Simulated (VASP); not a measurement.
# InAs (I-4m2) in VASP: notebook

InAs is run at these levels: PBE; tasks: single point.

All numbers are computed with VASP 6.6.1; they aren't measurements. Logs are shortened: lines on timing, memory, paths and dates and some standing lists are left out, and cuts for length are marked.

### 1 The cell of the first run

It takes space group I-4m2 (No. 119, tetragonal). Conventional cell: a = 4.358 Å, b = 4.358 Å, c = 6.279 Å, α = 90.00°, β = 90.00°, γ = 90.00°. Within 3.5 Å of In (site symmetry -4m2) lie 4 As at 2.69 Å. As (site symmetry -4m2) has 4 In at 2.69 Å within 3.5 Å.

### 2 Single point, PBE (strained cell)

INCAR

```
ALGO = Normal
EDIFF = 1E-6
ENCUT = 500
GGA = PE
GGA_COMPAT = F
ISIF = 2
ISMEAR = 0
LASPH = T
LCHARG = T
LELF = T
LREAL = F
LVHAR = T
LWAVE = F
NBANDS = 16
NELM = 120
PREC = Accurate
SIGMA = 0.1
```

KPOINTS

```
k-points
0
Gamma
  10 10 10
```

POSCAR

```
InAs
1.0
    0.0000000000      3.0816602484      3.1396588729
    3.0816602484      0.0000000000      3.1396588729
    3.0816602484      3.0816602484      0.0000000000
In As
1 1
Direct
    0.0000000000      0.0000000000      0.0000000000
    0.2500000000      0.2500000000      0.2500000000
```

Potentials or basis: VASP PAW PBE potentials, release 64 (In_d, As).

Command:

```bash
cat potpaw_PBE.64/In_d/POTCAR potpaw_PBE.64/As/POTCAR > POTCAR
mpirun -np 1 vasp_std > vasp.out
```

OUTCAR:

```text
EDIFF = 1E-6
   ENCUT = 500
   GGA = PE
   ISIF = 2
   ISMEAR = 0
   LASPH = T
   LREAL = F
   NELM = 120
   PREC = Accurate

 ion  position               nearest neighbor table
   1  0.000  0.000  0.000-   2 2.69   2 2.69   2 2.69   2 2.69
   2  0.250  0.250  0.250-   1 2.69   1 2.69   1 2.69   1 2.69

  LATTYP: Found a body centered tetragonal cell.
 ALAT       =     4.3581257179
 C/A-ratio  =     1.4408298779

  Lattice vectors:

 A1 = (  -3.0816602484,   0.0000000000,   3.1396588729)
 A2 = (   3.0816602484,   0.0000000000,   3.1396588729)
 A3 = (   0.0000000000,   3.0816602484,  -3.1396588729)

Analysis of symmetry for initial positions (statically):
=====================================================================
 Subroutine PRICEL returns:
 Original cell was already a primitive cell.

 Routine SETGRP: Setting up the symmetry group for a
 body centered tetragonal supercell.

 Subroutine GETGRP returns: Found  8 space group operations
 (whereof  8 operations were pure point group operations)
 out of a pool of 16 trial point group operations.

The static configuration has the point symmetry D_2d.

Analysis of symmetry for dynamics (positions and initial velocities):
=====================================================================
 Subroutine PRICEL returns:
 Original cell was already a primitive cell.

 Routine SETGRP: Setting up the symmetry group for a
 body centered tetragonal supercell.

 Subroutine GETGRP returns: Found  8 space group operations
 (whereof  8 operations were pure point group operations)
 out of a pool of 16 trial point group operations.

The dynamic configuration has the point symmetry D_2d.

 Subroutine INISYM returns: Found  8 space group operations
 (whereof  8 operations are pure point group operations),
 and found     1 'primitive' translations

----------------------------------------------------------------------------------------

                                     Primitive cell

  volume of cell :      59.6324

  direct lattice vectors                    reciprocal lattice vectors
     0.000000000  3.081660248  3.139658873    -0.162250203  0.162250203  0.159252970
     3.081660248  0.000000000  3.139658873     0.162250203 -0.162250203  0.159252970
     3.081660248  3.081660248  0.000000000     0.162250203  0.162250203 -0.159252970

  length of vectors
     4.399328099  4.399328099  4.358125718     0.279305863  0.279305863  0.279305863

[... 79 lines left out ...]
   NELM   =    120;   NELMIN=  2; NELMDL= -5     # of ELM steps
   EDIFF  = 0.1E-05   stopping-criterion for ELM
   LREAL  =      F    real-space projection
   EDIFFG = 0.1E-04   stopping-criterion for IOM
   NSW    =      0    number of steps for IOM
   IBRION =     -1    ionic relax: 0-MD 1-quasi-New 2-CG
   NFREE  =      0    steps in history (QN), initial steepest desc. (CG)
   ISIF   =      2    stress and relaxation
   ISYM   =      2    0-nonsym 1-usesym 2-fastsym
   POTIM  = 0.5000    time-step for ionic-motion
   TEBEG  =    0.0;   TEEND  =   0.0 temperature during run
   PSTRESS=    0.0 pullay stress
   NELECT =      18.0000    total number of electrons
   NUPDOWN=      -1.0000    fix difference up-down
   EMIN   =  10.00;   EMAX   =-10.00  energy-range for DOS
   EFERMI =   0.00;   METHOD = LEGACY
   ISMEAR =     0;   SIGMA  =   0.10  broadening in eV -4-tet -1-fermi 0-gaus
   EFERMI_NEDOS =   21; number of points for ismear=-14 and -15
   IALGO  =     38    algorithm
   IMIX   =      4    mixing-type and parameters
     AMIX     =   0.40;   BMIX     =  1.00
     AMIX_MAG =   1.60;   BMIX_MAG =  1.00
  volume/ion in A,a.u.               =      29.82       201.21
  Fermi-wavevector in a.u.,A,eV,Ry     =   1.098175  2.075250 16.408477  1.205989
  Thomas-Fermi vector in A             =   2.234548
   LORBIT       =      0    0 simple, 1 ext, 2 COOP (PROOUT), +10 PAW based schemes
   GGA     = PE    functional components
   LHFCALC =     F    Hartree Fock is set to
   AEXX    =    0.0000 exact exchange contribution
   IVDW    =     0    specifies the selected vdW correction
   LEPSILON=     F    determine dielectric tensor
   LRPA    =     F    only Hartree local field effects (RPA)
 non-spin polarized calculation
 Gauss-broadening in eV      SIGMA  =   0.10
  energy-cutoff  :      500.00
  volume of cell :       59.63
 maximum number of plane-waves:      1536
   NGX = 17   NGY = 17   NGZ = 15

 number of electron      18.0000010 magnetization

 Free energy of the ion-electron system (eV)
  ---------------------------------------------------
  ext. energy  EPLUGINS =         0.00000000
  ---------------------------------------------------
  free energy    TOTEN  =        -7.71743830 eV

  energy without entropy =       -7.71722330  energy(sigma->0) =       -7.71733080

 E-fermi :   3.8311     XC(G=0):  -8.7652

 val. band max:        3.8010792173   @ k =   0.0000   0.0000   0.0000
 cond. band min:       4.4978893875   @ k =   0.1000   0.0000   0.0000
 fundamental gap:      0.6968101702
 Fermi energy:         3.8310767268

 k-point     1 :       0.0000    0.0000    0.0000
  band No.  band energies     occupation
      1     -10.4880      2.00000
      2     -10.4815      2.00000
      3     -10.4815      2.00000
      4     -10.3884      2.00000
      5     -10.3848      2.00000
      6      -7.6260      2.00000
[... 433 lines left out ...]
      3     -10.4351      2.00000
      4     -10.4020      2.00000
      5     -10.3762      2.00000
      6      -6.3941      2.00000
[... 8 lines left out ...]
     15      14.6776      0.00000
     16      15.3149      0.00000

 [... further k-points ...]

------------------------ aborting loop because EDIFF is reached ----------------------------------------

  FORCE on cell =-STRESS in cart. coord.  units (eV):
  Direction    XX          YY          ZZ          XY          YZ          ZX
  --------------------------------------------------------------------------------------
  -------------------------------------------------------------------------------------
  Total       -0.0372518     -0.0372518     -0.2753267      0.0000000      0.0000000     -0.0000000
  in kB       -1.0008665     -1.0008665     -7.3973631      0.0000000      0.0000000     -0.0000000
  external PRESSURE =      -3.1330321 kB  Pullay stress =       0.0000000 kB

 VOLUME and BASIS-vectors are now :
 -----------------------------------------------------------------------------
  energy-cutoff  :      500.00
  volume of cell :       59.63
      direct lattice vectors                 reciprocal lattice vectors
     0.000000000  3.081660248  3.139658873    -0.162250203  0.162250203  0.159252970
     3.081660248  0.000000000  3.139658873     0.162250203 -0.162250203  0.159252970
     3.081660248  3.081660248  0.000000000     0.162250203  0.162250203 -0.159252970

 POSITION                                       TOTAL-FORCE (eV/Angst)
 -----------------------------------------------------------------------------------
      0.00000      0.00000      0.00000        -0.000000     -0.000000     -0.000000
      1.54083      1.54083      1.56983         0.000000      0.000000      0.000000
 -----------------------------------------------------------------------------------
    total drift:                               -0.000000     -0.000000      0.000000

  FREE ENERGIE OF THE ION-ELECTRON SYSTEM (eV)
  ---------------------------------------------------
  free  energy   TOTEN  =        -7.7174382965 eV

  energy  without entropy=       -7.7172232972  energy(sigma->0) =       -7.71733080
```

OSZICAR:

```text
N       E                     dE             d eps       ncg     rms          rms(c)
DAV:   1     0.111680745213E+03    0.11168E+03   -0.80733E+03  3280   0.115E+03
DAV:   2    -0.197095529669E+00   -0.11188E+03   -0.10751E+03  3584   0.287E+02
DAV:   3    -0.776673849016E+01   -0.75696E+01   -0.75370E+01  4208   0.743E+01
DAV:   4    -0.796188863645E+01   -0.19515E+00   -0.19510E+00  4216   0.134E+01
DAV:   5    -0.797049981198E+01   -0.86112E-02   -0.86111E-02  4832   0.234E+00    0.401E+00
DAV:   6    -0.773421063978E+01    0.23629E+00   -0.37124E-01  5224   0.950E+00    0.222E+00
DAV:   7    -0.771521809433E+01    0.18993E-01   -0.10010E-01  4264   0.257E+00    0.702E-01
DAV:   8    -0.771659469603E+01   -0.13766E-02   -0.11427E-02  4112   0.117E+00    0.155E-01
DAV:   9    -0.771723368221E+01   -0.63899E-03   -0.93175E-04  4056   0.270E-01    0.969E-02
DAV:  10    -0.771738821544E+01   -0.15453E-03   -0.16373E-04  4272   0.159E-01    0.516E-02
DAV:  11    -0.771743750255E+01   -0.49287E-04   -0.11145E-04  3832   0.101E-01    0.339E-02
DAV:  12    -0.771743829653E+01   -0.79398E-06   -0.49201E-06  3928   0.204E-02
   1 F= -.77174383E+01 E0= -.77173308E+01  d E =-.214999E-03
```

Run time: 47 s. Hardware: 1 thread of Intel Xeon 8481C, shared host; peak memory 0.24 GiB.

Results:

* Free energy: -7.7174 eV
* Pressure: -0.3 GPa
* Band gap on the k mesh: zero (filled and empty bands touch)

Caveat: the cell differs from its parent crystal (strained cell); semilocal functionals underestimate gaps, and a narrow one can read as zero; spin-orbit coupling is left out, which moves the levels of the heavy elements.

### 3 Single point, PBE (strained cell)

INCAR

```
PREC = Accurate ; ENCUT = 500
EDIFF = 1E-6 ; ISMEAR = 0
SIGMA = 0.1 ; LREAL = False
LASPH = True ; NELM = 120
ALGO = Normal ; ISIF = 2
LWAVE = False ; LCHARG = False
GGA = PE ; NBANDS = 16
GGA_COMPAT = False
```

KPOINTS

```
regular mesh
0
Gamma
  10 10 10
```

POSCAR

```
InAs
1.0
    0.0000000000      3.0787151252      3.1396588729
    3.0787151252      0.0000000000      3.1396588729
    3.0787151252      3.0787151252      0.0000000000
In As
1 1
Direct
    0.0000000000      0.0000000000      0.0000000000
    0.2500000000      0.2500000000      0.2500000000
```

Potentials or basis: VASP PAW PBE potentials, release 64 (In_d, As).

Command:

```bash
cat potpaw_PBE.64/In_d/POTCAR potpaw_PBE.64/As/POTCAR > POTCAR
mpirun -np 1 vasp_std > vasp.out
```

Wall time 48 s (1 thread of Intel Xeon 8481C, shared host); peak memory 0.24 GiB.

Results (log left out):

| Item | Value |
| --- | --- |
| Free energy | -7.7175 eV |
| Pressure | -0.2 GPa |
| Band gap on the k mesh | zero (filled and empty bands touch) |

Stress tensor (GPa, compression positive):
```
 0.00  0.00  0.00
 0.00  0.00  0.00
 0.00  0.00 -0.67
```

Levels at points of the mesh, in eV from the Fermi level:
```csv
k point,band 7,band 8,band 9,band 10,band 11,band 12
"(0.00, 0.00, 0.00)",-0.63,-0.12,-0.03,-0.03,3.80,3.80
"(0.50, 0.00, 0.00)",-5.47,-1.00,-0.88,0.74,4.52,4.63
"(0.50, 0.50, 0.00)",-5.66,-2.08,-2.08,1.66,2.09,8.56
"(0.50, 0.00, 0.50)",-5.56,-2.18,-2.17,1.58,1.92,8.61
```

Caveat: the cell differs from its parent crystal (strained cell); semilocal functionals underestimate gaps, and a narrow one can read as zero; spin-orbit coupling is left out, which moves the levels of the heavy elements.

(Continued in part 2 of 2.)

The gap in the log of VASP goes by the Fermi energy; the results here count the filled bands.